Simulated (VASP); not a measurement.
# Gd (Im-3m) in VASP: single point with PBEsol+D3(BJ)

Aim: the single point of Gd with PBEsol+D3(BJ).

Program: VASP 6.6.1. These are calculated values, not measurements. Logs are shortened: lines on timing, memory, paths and dates and some standing lists are left out, and cuts for length are marked.

**1. The cell of the first run**

It takes space group Im-3m (No. 229, cubic). Conventional cell: a = 4.050 Å, b = 4.050 Å, c = 4.050 Å, α = 90.00°, β = 90.00°, γ = 90.00°. Within 4.6 Å of Gd (site symmetry m-3m) lie 14 Gd at 3.51 to 4.05 Å.

This isn't the form of Gd at room conditions, which is hcp.

**2. Single point, PBEsol+D3(BJ), collinear spin, ferromagnetic start**

INCAR

```
SYSTEM = Gd
PREC     = Accurate       ! precision mode
ENCUT    = 600            ! plane-wave cutoff, eV
EDIFF    = 1E-6           ! SCF threshold, eV
ISMEAR   = -1             ! smearing method
SIGMA    = 0.1            ! smearing width, eV
LREAL    = .FALSE.        ! projectors in reciprocal space
LASPH    = .TRUE.         ! aspherical terms in the spheres
NELM     = 200            ! most SCF steps
ALGO     = Normal         ! electronic algorithm
ISIF     = 2              ! what is computed and relaxed
LWAVE    = .FALSE.        ! write WAVECAR
LCHARG   = .TRUE.         ! write CHGCAR
ISPIN    = 2              ! spin polarisation
MAGMOM   = 7              ! initial moments
LORBIT   = 11             ! projections on sites
LMAXMIX  = 6              ! l up to which the mixer works
GGA      = PS             ! functional
IVDW     = 12             ! dispersion correction
LELF     = .TRUE.         ! ELF
LVHAR    = .TRUE.       
NBANDS   = 19             ! bands
GGA_COMPAT= .FALSE.
```

KPOINTS

```
regular mesh
0
G
  8 8 8
  0 0 0
```

POSCAR

```
Gd
1.0
   -2.0250000000      2.0250000000      2.0250000000
    2.0250000000     -2.0250000000      2.0250000000
    2.0250000000      2.0250000000     -2.0250000000
Gd
1
Direct
    0.0000000000      0.0000000000      0.0000000000
```

Potentials or basis: VASP PAW PBE potentials, release 64 (Gd).

The run is started by

```console
$ cat potpaw_PBE.64/Gd/POTCAR > POTCAR
$ mpirun -np 1 vasp_std > vasp.out
```

OUTCAR:

```text
SYSTEM = Gd
   PREC = Accurate
   ENCUT = 600
   EDIFF = 1E-6
   ISMEAR = -1
   LREAL = .FALSE.
   LASPH = .TRUE.
   NELM = 200
   ISIF = 2
   ISPIN = 2
   LORBIT = 11
   GGA = PS
   IVDW = 12
 IVDW          = 12

 ion  position               nearest neighbor table
   1  0.000  0.000  0.000-

  LATTYP: Found a body centered cubic cell.
 ALAT       =     4.0500000000

  Lattice vectors:

 A1 = (  -2.0250000000,   2.0250000000,   2.0250000000)
 A2 = (   2.0250000000,  -2.0250000000,   2.0250000000)
 A3 = (   2.0250000000,   2.0250000000,  -2.0250000000)

Analysis of symmetry for initial positions (statically):
=====================================================================
 Subroutine PRICEL returns:
 Original cell was already a primitive cell.

 Routine SETGRP: Setting up the symmetry group for a
 body centered cubic supercell.

 Subroutine GETGRP returns: Found 48 space group operations
 (whereof 48 operations were pure point group operations)
 out of a pool of 48 trial point group operations.

The static configuration has the point symmetry O_h .

Analysis of symmetry for dynamics (positions and initial velocities):
=====================================================================
 Subroutine PRICEL returns:
 Original cell was already a primitive cell.

 Routine SETGRP: Setting up the symmetry group for a
 body centered cubic supercell.

 Subroutine GETGRP returns: Found 48 space group operations
 (whereof 48 operations were pure point group operations)
 out of a pool of 48 trial point group operations.

The dynamic configuration has the point symmetry O_h .

Analysis of structural, dynamic, and magnetic symmetry:
=====================================================================
 Subroutine PRICEL returns:
 Original cell was already a primitive cell.

 Routine SETGRP: Setting up the symmetry group for a
 body centered cubic supercell.

 Subroutine GETGRP returns: Found 48 space group operations
 (whereof 48 operations were pure point group operations)
 out of a pool of 48 trial point group operations.

The overall configuration has the point symmetry O_h .

 Subroutine INISYM returns: Found 48 space group operations
 (whereof 48 operations are pure point group operations),
 and found     1 'primitive' translations

----------------------------------------------------------------------------------------

                                     Primitive cell

  volume of cell :      33.2151

  direct lattice vectors                    reciprocal lattice vectors
    -2.025000000  2.025000000  2.025000000     0.000000000  0.246913580  0.246913580
     2.025000000 -2.025000000  2.025000000     0.246913580  0.000000000  0.246913580
     2.025000000  2.025000000 -2.025000000     0.246913580  0.246913580  0.000000000

  length of vectors
     3.507402885  3.507402885  3.507402885     0.349188534  0.349188534  0.349188534

  position of ions in fractional coordinates (direct lattice)
     0.000000000  0.000000000  0.000000000

  ion indices of the primitive-cell ions
   primitive index   ion index
                 1           1

----------------------------------------------------------------------------------------

 KPOINTS: regular mesh

Automatic generation of k-mesh.
 Grid dimensions read from file:
 generate k-points for:    8    8    8

 Generating k-lattice:

  Cartesian coordinates                     Fractional coordinates (reciprocal lattice)
     0.000000000  0.030864198  0.030864198     0.125000000  0.000000000  0.000000000
     0.030864198  0.000000000  0.030864198     0.000000000  0.125000000  0.000000000
     0.030864198  0.030864198  0.000000000     0.000000000  0.000000000  0.125000000

  Length of vectors
     0.043648567  0.043648567  0.043648567

  Shift w.r.t. Gamma in fractional coordinates (k-lattice)
     0.000000000  0.000000000  0.000000000

 Subroutine IBZKPT returns following result:
 ===========================================

 Found     29 irreducible k-points:

 Following reciprocal coordinates:
            Coordinates               Weight
  0.000000  0.000000  0.000000      1.000000
  0.125000  0.000000  0.000000     12.000000
  0.250000  0.000000  0.000000     12.000000
  0.375000  0.000000  0.000000     12.000000
  0.500000  0.000000  0.000000      6.000000
  0.125000  0.125000  0.000000     24.000000
[... 16 lines left out ...]
 -0.250000  0.250000  0.250000      6.000000
 -0.375000  0.375000  0.250000     24.000000
 [... further k-points ...]
   k-points           NKPTS =     29   k-points in BZ     NKDIM =     29   number of bands    NBANDS=     19
   number of dos      NEDOS =    301   number of ions     NIONS =      1
   total plane-waves  NPLWV =  21952
   dimension x,y,z NGX =    28 NGY =   28 NGZ =   28
   dimension x,y,z NGXF=    56 NGYF=   56 NGZF=   56
   ions per type =               1
   NGX,Y,Z   is equivalent  to a cutoff of  13.27, 13.27, 13.27 a.u.
   NGXF,Y,Z  is equivalent  to a cutoff of  26.54, 26.54, 26.54 a.u.
 SYSTEM =  Gd
   PREC   = accura    normal or accurate (medium, high low for compatibility)
   ISTART =      0    job   : 0-new  1-cont  2-samecut
   ICHARG =      2    charge: 1-file 2-atom 10-const
   ISPIN  =      2    spin polarized calculation?
   LNONCOLLINEAR =      F non collinear calculations
   LSORBIT =      F    spin-orbit coupling
   LASPH  =      T    aspherical Exc in radial PAW
   ENCUT  =  600.0 eV  44.10 Ry    6.64 a.u.   7.01  7.01  7.01*2*pi/ulx,y,z
   NELM   =    200;   NELMIN=  2; NELMDL= -5     # of ELM steps
   EDIFF  = 0.1E-05   stopping-criterion for ELM
   LREAL  =      F    real-space projection
   EDIFFG = 0.1E-04   stopping-criterion for IOM
   NSW    =      0    number of steps for IOM
   IBRION =     -1    ionic relax: 0-MD 1-quasi-New 2-CG
   NFREE  =      0    steps in history (QN), initial steepest desc. (CG)
   ISIF   =      2    stress and relaxation
   ISYM   =      2    0-nonsym 1-usesym 2-fastsym
   POTIM  = 0.5000    time-step for ionic-motion
   TEBEG  =    0.0;   TEEND  =   0.0 temperature during run
   PSTRESS=    0.0 pullay stress
   NELECT =      18.0000    total number of electrons
   NUPDOWN=      -1.0000    fix difference up-down
   EMIN   =  10.00;   EMAX   =-10.00  energy-range for DOS
   EFERMI =   0.00;   METHOD = LEGACY
   ISMEAR =    -1;   SIGMA  =   0.10  broadening in eV -4-tet -1-fermi 0-gaus
   EFERMI_NEDOS =   21; number of points for ismear=-14 and -15
   IALGO  =     38    algorithm
   IMIX   =      4    mixing-type and parameters
     AMIX     =   0.40;   BMIX     =  1.00
     AMIX_MAG =   1.60;   BMIX_MAG =  1.00
  volume/ion in A,a.u.               =      33.22       224.15
  Fermi-wavevector in a.u.,A,eV,Ry     =   1.334711  2.522238 24.238153  1.781454
  Thomas-Fermi vector in A             =   2.463472
   LORBIT       =     11    0 simple, 1 ext, 2 COOP (PROOUT), +10 PAW based schemes
   GGA     = PS    functional components
   LHFCALC =     F    Hartree Fock is set to
   AEXX    =    0.0000 exact exchange contribution
   IVDW    =    12    specifies the selected vdW correction
   LEPSILON=     F    determine dielectric tensor
   LRPA    =     F    only Hartree local field effects (RPA)
 spin polarized calculation
  energy-cutoff  :      600.00
  volume of cell :       33.22
 maximum number of plane-waves:      1144
   NGX = 13   NGY = 13   NGZ = 13

 number of electron      18.0000009 magnetization       7.6315523

 Free energy of the ion-electron system (eV)
  ---------------------------------------------------
  ext. energy  EPLUGINS =         0.00000000
  ---------------------------------------------------
  free energy    TOTEN  =       -11.97188563 eV

  energy without entropy =      -11.89065648  energy(sigma->0) =      -11.93127105

 E-fermi :   2.8125     XC(G=0): -10.0871

 val. band max:        2.7915900261   @ k =   0.2500   0.2500   0.1250
 cond. band min:       2.8401432496   @ k =   0.1250   0.1250   0.1250
 fundamental gap:      0.0485532235
 Fermi energy:         2.8124800237

 spin component 1

 k-point     1 :       0.0000    0.0000    0.0000
  band No.  band energies     occupation
      1     -42.3869      1.00000
      2     -19.4319      1.00000
      3     -19.4319      1.00000
      4     -19.4319      1.00000
      5      -2.2713      1.00000
      6      -1.9161      1.00000
[... 11 lines left out ...]
     18      13.2168      0.00000
     19      13.2168      0.00000

 k-point     2 :       0.1250    0.0000    0.0000
  band No.  band energies     occupation
      1     -42.3771      1.00000
      2     -19.5410      1.00000
      3     -19.4659      1.00000
      4     -19.4324      1.00000
      5      -1.9107      1.00000
      6      -1.9057      1.00000
[... 476 lines left out ...]
 k-point    24 :      -0.3750    0.3750    0.2500
  band No.  band energies     occupation
      1     -42.3035      1.00000
      2     -19.9534      1.00000
      3     -19.7570      1.00000
      4     -19.6919      1.00000
      5      -1.9018      1.00000
      6      -1.8765      1.00000
[... 11 lines left out ...]
     18      12.5159      0.00000
     19      13.9582      0.00000

 [... further k-points ...]

 spin component 2

 k-point     1 :       0.0000    0.0000    0.0000
  band No.  band energies     occupation
      1     -39.1747      1.00000
      2     -17.0069      1.00000
      3     -17.0069      1.00000
      4     -17.0069      1.00000
      5      -1.3658      1.00000
      6       3.2410      0.01358
[... 11 lines left out ...]
     18      14.1824      0.00000
     19      14.1824      0.00000

 k-point     2 :       0.1250    0.0000    0.0000
  band No.  band energies     occupation
      1     -39.1625      1.00000
      2     -17.1406      1.00000
      3     -17.0472      1.00000
      4     -17.0080      1.00000
      5      -0.9091      1.00000
      6       3.2160      0.01738
[... 476 lines left out ...]
 k-point    24 :      -0.3750    0.3750    0.2500
  band No.  band energies     occupation
      1     -39.0710      1.00000
      2     -17.6347      1.00000
      3     -17.3918      1.00000
      4     -17.3176      1.00000
      5       2.2144      0.99748
      6       2.6443      0.84320
[... 11 lines left out ...]
     18      13.8331      0.00000
     19      15.3773      0.00000

 [... further k-points ...]

------------------------ aborting loop because EDIFF is reached ----------------------------------------

 Edisp (eV)   -0.49735

 E8    (eV) :    -0.3718

  FORCE on cell =-STRESS in cart. coord.  units (eV):
  Direction    XX          YY          ZZ          XY          YZ          ZX
  --------------------------------------------------------------------------------------
  -------------------------------------------------------------------------------------
  Total      -0.92546    -0.92546    -0.92546    -0.00000    -0.00000     0.00000
  in kB     -44.64088   -44.64088   -44.64088    -0.00000    -0.00000     0.00000
  external pressure =      -44.64 kB  Pullay stress =        0.00 kB

 VOLUME and BASIS-vectors are now :
 -----------------------------------------------------------------------------
  energy-cutoff  :      600.00
  volume of cell :       33.22
      direct lattice vectors                 reciprocal lattice vectors
    -2.025000000  2.025000000  2.025000000     0.000000000  0.246913580  0.246913580
     2.025000000 -2.025000000  2.025000000     0.246913580  0.000000000  0.246913580
     2.025000000  2.025000000 -2.025000000     0.246913580  0.246913580  0.000000000

 POSITION                                       TOTAL-FORCE (eV/Angst)
 -----------------------------------------------------------------------------------
      0.00000      0.00000      0.00000         0.000000      0.000000      0.000000
 -----------------------------------------------------------------------------------
    total drift:                               -0.000000     -0.000000     -0.000000

  FREE ENERGIE OF THE ION-ELECTRON SYSTEM (eV)
  ---------------------------------------------------
  free  energy   TOTEN  =       -12.4692391964 eV

  energy  without entropy=      -12.3880100492  energy(sigma->0) =      -12.42862462

 total charge

# of ion       s       p       d       f       tot
--------------------------------------------------
    1        2.070   5.544   0.577   6.997  15.188

 magnetization (x)

# of ion       s       p       d       f       tot
--------------------------------------------------
    1        0.003  -0.047   0.242   6.797   6.995
```

Wall time 1.7 min (1 thread of Intel Xeon 8481C, shared host); peak memory 0.21 GiB.

What came out:

```
Free energy                                           : -12.4692 eV
Pressure                                              : -4.5 GPa
Net moment                                            : 7.63 μB per cell
Site moments                                          : Gd +7.00 μB
Valence electrons inside the program's atomic spheres : Gd 15.19
Dispersion energy per atom                            : -0.497 eV
```

Caveat: three body term missing; the cell stands under tension; the PAW data sets were made with another functional, which shifts forces and pressure a little; spin-orbit coupling is left out, which moves the levels of the heavy elements; semilocal functionals describe open f shells poorly, which spoils levels, moments and volumes.
